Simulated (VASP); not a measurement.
Set up this calculation in VASP 6.6.1, as the native input.

* Task: single point
* Functional: PBE
* Dispersion: D3(BJ)
* Potentials or basis: VASP PAW PBE potentials, release 64 (C, Mg)
* Cutoff: 520 eV
* k mesh: 6 × 6 × 1
* Occupations: gaussian, width 0.1 eV
* Spin: no spin polarisation
* Dipole correction: yes
* Further INCAR settings: ALGO = Normal; EDIFF = 1e-06; NBANDS = 27; NELMDL = -8

The structure of MgC8 lies in POSCAR:

```
MgC8
1.0
    4.9314011428      0.0000000001      0.0000000000
   -2.4657005715      4.2707186659      0.0000000000
    0.0000000000      0.0000000000     17.0000000000
C Mg
8 1
Direct
    0.1666666667      0.3333333333      0.2352941176
    0.1666666667      0.8333333333      0.2352941176
    0.6666666667      0.3333333333      0.2352941176
    0.6666666667      0.8333333333      0.2352941176
    0.3333333333      0.1666666667      0.2352941176
    0.3333333333      0.6666666667      0.2352941176
    0.8333333333      0.1666666667      0.2352941176
    0.8333333333      0.6666666667      0.2352941176
    0.5000000000      0.0000000000      0.4664705882
```

These files were run (other wordings do the same):

INCAR

```
SYSTEM = MgC8
ALGO = Normal
DIPOL = 0.5 0.5 0.261
EDIFF = 1E-6
ENCUT = 520
GGA = PE
GGA_COMPAT = .FALSE.
IDIPOL = 3
ISIF = 2
ISMEAR = 0
IVDW = 12
LASPH = .TRUE.
LCHARG = .FALSE.
LDIPOL = .TRUE.
LREAL = .FALSE.
LWAVE = .FALSE.
NBANDS = 27
NELM = 120
NELMDL = -8
PREC = Accurate
SIGMA = 0.1
```

KPOINTS

```
k-points
0
G
  6 6 1
  0 0 0
```

Potentials or basis: VASP PAW PBE potentials, release 64 (C, Mg).

Command:

```console
$ cat potpaw_PBE.64/C/POTCAR potpaw_PBE.64/Mg/POTCAR > POTCAR
$ mpirun -np 1 vasp_std > vasp.out
```

It gave:

```
Largest force              : 0.127 eV/Å
Band gap on the k mesh     : zero (filled and empty bands touch)
Dispersion energy per atom : -0.110 eV
```

Run time: 3 min on 1 thread of Intel Xeon 8481C (shared host), peak memory 0.49 GiB.
